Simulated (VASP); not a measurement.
# Te35Mo18 (a cell with a defect) in VASP: notebook, part 2 of 2

VASP 6.6.1. Earlier steps stand in the parts before.

### 3 Single point, PBE

Contents of INCAR:

```
PREC     = Accurate       # precision mode
ENCUT    = 400            # plane-wave cutoff, eV
EDIFF    = 1E-6           # SCF threshold, eV
ISMEAR   = -1             # smearing method
SIGMA    = 0.01           # smearing width, eV
LREAL    = Auto         
LASPH    = T              # aspherical terms in the spheres
NELM     = 120            # most SCF steps
ALGO     = Normal         # electronic algorithm
ISIF     = 2              # what is computed and relaxed
LWAVE    = F              # write WAVECAR
LCHARG   = T              # write CHGCAR
GGA      = PE             # functional
LELF     = T              # ELF
LVHAR    = T            
NBANDS   = 263            # bands
GGA_COMPAT= F
```

Contents of KPOINTS:

```
Automatic mesh
0
Gamma
  1 1 1
```

Contents of POSCAR:

```
Te35Mo18
1.0
   10.4191193500      0.0000000000      0.0000000000
   -5.2095596700      9.0232220400      0.0000000000
    0.0000000000      0.0000000000     13.7729284500
Te Mo
35 18
Direct
    0.1182810772      0.2304727725      0.6174031929
    0.2218844900      0.1103519337      0.1195124193
    0.2222105434      0.1109998175      0.3817916443
    0.1107315274      0.2244742500      0.8802019152
    0.1181896562      0.5538518256      0.6173791602
    0.2210826441      0.4435189539      0.1190196410
    0.2245588474      0.4452590197      0.3816982001
    0.1106860146      0.5522975028      0.8802380731
    0.1109572718      0.8885031272      0.6212068865
    0.2219043633      0.7775250314      0.1195132180
    0.2222457377      0.7772088472      0.3817850372
    0.1109655588      0.8885122149      0.8759791386
    0.4455984102      0.2303858855      0.6173752395
    0.5555333870      0.1107576646      0.1198944731
    0.5545319168      0.1102548508      0.3815197341
    0.4471545186      0.2244316931      0.8802325550
    0.5558929057      0.4435283740      0.1190134695
    0.5541583789      0.4452616795      0.3817007414
    0.4442657139      0.5551232118      0.8867445325
    0.4455579134      0.8811243882      0.6173952062
    0.5558762224      0.7783046864      0.1190105653
    0.5541349360      0.7748378538      0.3817032100
    0.4471586302      0.8886730222      0.8802062716
    0.7776201439      0.2218130055      0.6158184173
    0.8886512732      0.1107311774      0.1198919319
    0.8891410820      0.1102302476      0.3815368692
    0.7776159672      0.2218086833      0.8778740878
    0.7690066190      0.5538605808      0.6174068958
    0.8886836496      0.4438822388      0.1198896085
    0.8891779131      0.4448755646      0.3815364335
    0.7749684366      0.5523051497      0.8802114266
    0.7690282847      0.8812095020      0.6173786520
    0.8890623399      0.7775065236      0.1195210594
    0.8884123246      0.7771747131      0.3817891031
    0.7749817131      0.8887179064      0.8802155652
    0.1114726674      0.2221861538      0.2506425567
    0.2264696559      0.1194735090      0.7485434225
    0.1115018687      0.5552661763      0.2506389990
    0.2321595884      0.4491576271      0.7522520020
    0.1109594636      0.8884706554      0.2511535591
    0.2264106700      0.7729992645      0.7485562012
    0.4441423593      0.2222144142      0.2506351509
    0.5542498758      0.1101042394      0.7472809459
    0.4442952145      0.5551194438      0.2486601170
    0.5503004331      0.4490400416      0.7522501869
    0.4441680185      0.8879143131      0.2506355865
    0.5503411713      0.7672159645      0.7522326888
    0.7776324157      0.2217970467      0.2512138949
    0.8893111249      0.1101416983      0.7472834145
    0.7772116666      0.5552337045      0.2506382003
    0.8892693966      0.4451809988      0.7472824706
    0.7771871916      0.8878971352      0.2506352961
    0.8800008986      0.7730345069      0.7485522079
```

Potentials or basis: VASP PAW PBE potentials, release 64 (Te, Mo_sv).

Launch:

```bash
$ cat potpaw_PBE.64/Te/POTCAR potpaw_PBE.64/Mo_sv/POTCAR > POTCAR
$ mpirun -np 1 vasp_gam > vasp.out
```

Run time: 15 min. Hardware: 1 thread of Oxide Virtual Turin-like, shared host; peak memory 0.79 GiB.

The run converged. Its results:

```yaml
Free_energy: -318.3114 eV
Pressure: 4.3 GPa
Largest_force: 0.026 eV/Å
Band_gap_on_the_k_mesh: 0.68 eV
```

Forces on the atoms (eV/Å):
```
Te  -0.006 -0.009 -0.018
Te   0.002  0.003 -0.017
Te   0.003  0.002  0.016
Te   0.002  0.004  0.021
Te  -0.005  0.003 -0.010
Te  -0.002  0.002 -0.011
Te   0.009 -0.001  0.015
Te   0.000  0.000  0.021
Te  -0.005  0.002 -0.019
Te   0.002  0.000 -0.011
Te   0.006 -0.005  0.016
Te  -0.003 -0.001  0.011
Te  -0.009 -0.011 -0.013
Te  -0.001  0.002 -0.019
Te   0.002  0.003  0.019
Te   0.000 -0.001  0.013
Te   0.010 -0.003 -0.023
Te   0.007 -0.002  0.013
Te  -0.003  0.002  0.006
Te  -0.004  0.007 -0.016
Te  -0.002  0.000 -0.008
Te   0.002 -0.006  0.012
Te  -0.003 -0.002  0.026
Te  -0.001 -0.001 -0.010
Te  -0.002 -0.001 -0.019
Te   0.000  0.004  0.015
Te   0.006  0.000  0.013
Te   0.006  0.009 -0.017
Te  -0.003 -0.001 -0.020
Te  -0.006  0.000  0.021
Te   0.003  0.000  0.014
Te   0.004  0.009 -0.016
Te  -0.002 -0.001 -0.023
Te   0.000 -0.006  0.013
Te  -0.003 -0.003  0.021
Mo  -0.001  0.001 -0.001
Mo  -0.002  0.011 -0.003
Mo  -0.001  0.000  0.000
Mo  -0.007 -0.009 -0.001
Mo   0.000 -0.001  0.001
Mo   0.011 -0.007 -0.004
Mo   0.001 -0.001  0.000
Mo  -0.007 -0.002 -0.001
Mo  -0.001  0.000 -0.002
Mo   0.010 -0.001 -0.001
Mo  -0.001  0.001 -0.001
Mo  -0.002  0.010  0.000
Mo  -0.001  0.000  0.000
Mo   0.004 -0.004 -0.002
Mo   0.000  0.000  0.000
Mo   0.002  0.006  0.001
Mo   0.000  0.001  0.001
Mo  -0.010 -0.007 -0.004
```

Stress tensor (GPa, compression positive):
```
3.97 0.00 0.00
0.00 3.97 0.00
0.00 0.00 4.97
```

Levels at points of the mesh, in eV from the valence-band top:
```
           k point  band 228  band 229  band 230  band 231  band 232  band 233  band 234  band 235
(0.00, 0.00, 0.00)     -0.07      0.00      0.00      0.00      0.68      0.68      1.02      1.02
```

Caveat: the k points lie up to 0.70 Å⁻¹ apart; spin-orbit coupling is left out, which moves the levels of the heavy elements.

### 4 Single point, PBE

Contents of INCAR:

```
  PREC = Accurate
  ENCUT = 400
  EDIFF = 1E-6
  ISMEAR = -1
  SIGMA = 0.01
  LREAL = Auto
  LASPH = T
  NELM = 120
  ALGO = Normal
  ISIF = 2
  LWAVE = F
  LCHARG = T
  GGA = PE
  LELF = T
  LVHAR = T
  NBANDS = 263
  GGA_COMPAT = F
```

KPOINTS is that of step 3.

Contents of POSCAR:

```
Te35Mo18
1.0
   10.4191193500      0.0000000000      0.0000000000
   -5.2095596700      9.0232220400      0.0000000000
    0.0000000000      0.0000000000     13.7729284500
Te Mo
35 18
Direct
    0.1118093592      0.2212964494      0.6092773974
    0.2216360161      0.1098943366      0.1198432132
    0.2219232444      0.1104762795      0.3814726127
    0.1117000981      0.2223288966      0.8881514955
    0.1117977300      0.5565529672      0.6092814633
    0.2228704069      0.4444744884      0.1189297546
    0.2241126452      0.4451006505      0.3819847768
    0.1117153167      0.5554201124      0.8881614425
    0.1109243966      0.8884851735      0.6330226743
    0.2216467415      0.7778342336      0.1198305071
    0.2219262117      0.7775316809      0.3814720318
    0.1109162484      0.8884817379      0.8652337840
    0.4428989200      0.2212952304      0.6093051329
    0.5556976415      0.1108878841      0.1197388054
    0.5557222764      0.1109031780      0.3812309792
    0.4439736405      0.2223098347      0.8881862738
    0.5550211570      0.4445043004      0.1189566188
    0.5543475797      0.4451016480      0.3819740311
    0.4442553547      0.5551405006      0.8364904415
    0.4428796243      0.8876722710      0.6092856019
    0.5550201941      0.7765924377      0.1189597409
    0.5543446685      0.7753260386      0.3819731598
    0.4439806236      0.8877072918      0.8881636933
    0.7776150406      0.2218285210      0.6318485594
    0.8885501374      0.1108669382      0.1197497690
    0.8885624062      0.1109225724      0.3812331574
    0.7776076016      0.2218163303      0.8670804501
    0.7781441112      0.5565163949      0.6092939516
    0.8885567662      0.4437590012      0.1197536897
    0.8885687089      0.4437216531      0.3812214678
    0.7771223139      0.5554293109      0.8881782872
    0.7781201105      0.8876280518      0.6092793577
    0.8896118779      0.7778485300      0.1198222300
    0.8890583033      0.7775616037      0.3814805268
    0.7770757700      0.8877195933      0.8881346508
    0.1115057666      0.2223306698      0.2506011712
    0.2380497460      0.1427106630      0.7481994143
    0.1115246204      0.5552698335      0.2505934023
    0.1840316789      0.4250284414      0.7470523816
    0.1109769329      0.8885244056      0.2511784631
    0.2380294833      0.7613734838      0.7481912824
    0.4442046720      0.2223472936      0.2505962339
    0.5269568813      0.0964829410      0.7490065775
    0.4442670638      0.5551698692      0.2496461092
    0.5744497615      0.4249941964      0.7471111926
    0.4441984182      0.8879361457      0.2505968148
    0.5743806914      0.8154030752      0.7470530350
    0.7776024263      0.2218365004      0.2505813497
    0.9029555897      0.0965415675      0.7489802940
    0.7771529044      0.5552985372      0.2506086496
    0.9029522887      0.4724590596      0.7489953961
    0.7771592673      0.8879409112      0.2506171445
    0.8566868605      0.7613663910      0.7482028994
```

Launch:

```bash
$ cat potpaw_PBE.64/Te/POTCAR potpaw_PBE.64/Mo_sv/POTCAR > POTCAR
$ mpirun -np 1 vasp_gam > vasp.out
```

It took 17 min on 1 thread of Oxide Virtual Turin-like, shared host; peak memory 0.79 GiB.

The run converged. Its results:

* Free energy: -317.5047 eV
* Pressure: 4.6 GPa
* Largest force: 1.796 eV/Å

Forces on the atoms (eV/Å):
```
Te  -0.005  0.009 -0.020
Te   0.002 -0.003 -0.028
Te   0.000  0.008  0.003
Te  -0.025  0.015 -0.090
Te   0.008 -0.011 -0.031
Te  -0.003 -0.004 -0.023
Te   0.013  0.003  0.004
Te   0.006 -0.035 -0.099
Te  -0.006  0.000 -0.067
Te  -0.002  0.004 -0.026
Te   0.001 -0.003  0.005
Te  -0.003  0.001 -0.039
Te   0.006  0.012 -0.018
Te  -0.001  0.003 -0.035
Te  -0.003  0.003  0.010
Te   0.026  0.016 -0.090
Te   0.006 -0.004 -0.038
Te  -0.002  0.006  0.002
Te   0.003  0.001  1.796
Te   0.013 -0.003 -0.032
Te  -0.001  0.004 -0.027
Te   0.000 -0.014  0.005
Te   0.033  0.013 -0.099
Te   0.002 -0.003 -0.100
Te   0.000  0.001 -0.035
Te   0.001  0.001 -0.001
Te   0.005  0.000  0.070
Te  -0.008 -0.006 -0.014
Te  -0.004  0.000 -0.037
Te  -0.011  0.001  0.009
Te   0.003 -0.027 -0.089
Te  -0.009 -0.001 -0.018
Te   0.002  0.003 -0.028
Te  -0.004 -0.005  0.006
Te  -0.026  0.013 -0.088
Mo   0.004 -0.002 -0.012
Mo   0.000 -0.006 -0.074
Mo  -0.001  0.005 -0.011
Mo   0.271  0.159 -0.087
Mo  -0.001  0.000  0.002
Mo  -0.004  0.004 -0.073
Mo  -0.004 -0.005 -0.010
Mo   0.057  0.037 -0.048
Mo   0.000  0.000 -0.028
Mo  -0.281  0.160 -0.091
Mo  -0.006  0.001 -0.010
Mo  -0.002 -0.317 -0.087
Mo   0.000  0.000 -0.014
Mo  -0.060  0.027 -0.049
Mo   0.001  0.004 -0.011
Mo  -0.003 -0.066 -0.048
Mo   0.004 -0.002 -0.012
Mo   0.008  0.003 -0.077
```

Stress tensor (GPa, compression positive):
```
4.17 0.00 0.00
0.00 4.17 0.00
0.00 0.00 5.55
```

Levels at points of the mesh, in eV from the Fermi level:
```csv
k point,band 229,band 230,band 231,band 232,band 233,band 234
"(0.00, 0.00, 0.00)",-0.58,-0.54,-0.11,0.12,0.12,0.60
```

Caveat: the k points lie up to 0.70 Å⁻¹ apart; spin-orbit coupling is left out, which moves the levels of the heavy elements.
